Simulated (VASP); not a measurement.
Write the native input for VASP 6.6.1 that does the following.

```
Task                   : single point
Functional             : PBE
Potentials or basis    : VASP PAW PBE potentials, release 64 (In_d, Bi_d, Se)
Cutoff                 : 500 eV
k mesh                 : 3 × 3 × 3
Occupations            : gaussian, width 0.15 eV
Spin                   : no spin polarisation
Dipole correction      : no
Further INCAR settings : ALGO = Normal; EDIFF = 1e-06; NBANDS = 35
```

The structure of InBiSe4 lies in POSCAR:

```
InBiSe4
1.0
   -3.1496525586      3.1496525586      5.1669005460
    3.1496525586     -3.1496525586      5.1669005460
    3.1496525586      3.1496525586     -5.1669005460
In Bi Se
1 1 4
Direct
    0.2500000000      0.7500000000      0.5000000000
    0.0000000000      0.0000000000      0.0000000000
    0.8791626738      0.3712337760      0.9616727327
    0.4095610433      0.9174899411      0.0383272673
    0.6287662240      0.5904389567      0.5079288978
    0.0825100589      0.1208373262      0.4920711022
```

One way to write it, as run:

INCAR

```
ALGO = Normal
EDIFF = 1E-6
ENCUT = 500
GGA = PE
GGA_COMPAT = F
ISIF = 2
ISMEAR = 0
LASPH = T
LCHARG = F
LREAL = F
LWAVE = F
NBANDS = 35
NELM = 120
PREC = Accurate
SIGMA = 0.15
```

KPOINTS

```
k-points
0
Gamma
  3 3 3
```

Potentials or basis: VASP PAW PBE potentials, release 64 (In_d, Bi_d, Se).

Launch:

```bash
$ cat potpaw_PBE.64/In_d/POTCAR potpaw_PBE.64/Bi_d/POTCAR potpaw_PBE.64/Se/POTCAR > POTCAR
$ mpirun -np 1 vasp_std > vasp.out
```

Results of the run:

* Pressure: 0.2 GPa
* Largest force: 0.054 eV/Å
* Band gap on the k mesh: 0.59 eV (least direct gap 0.73 eV)

Caveat: spin-orbit coupling is left out, which moves the levels of the heavy elements.

Run time: 58 s on 1 thread of Intel Xeon 8481C, with other jobs on the host, peak memory 0.35 GiB.
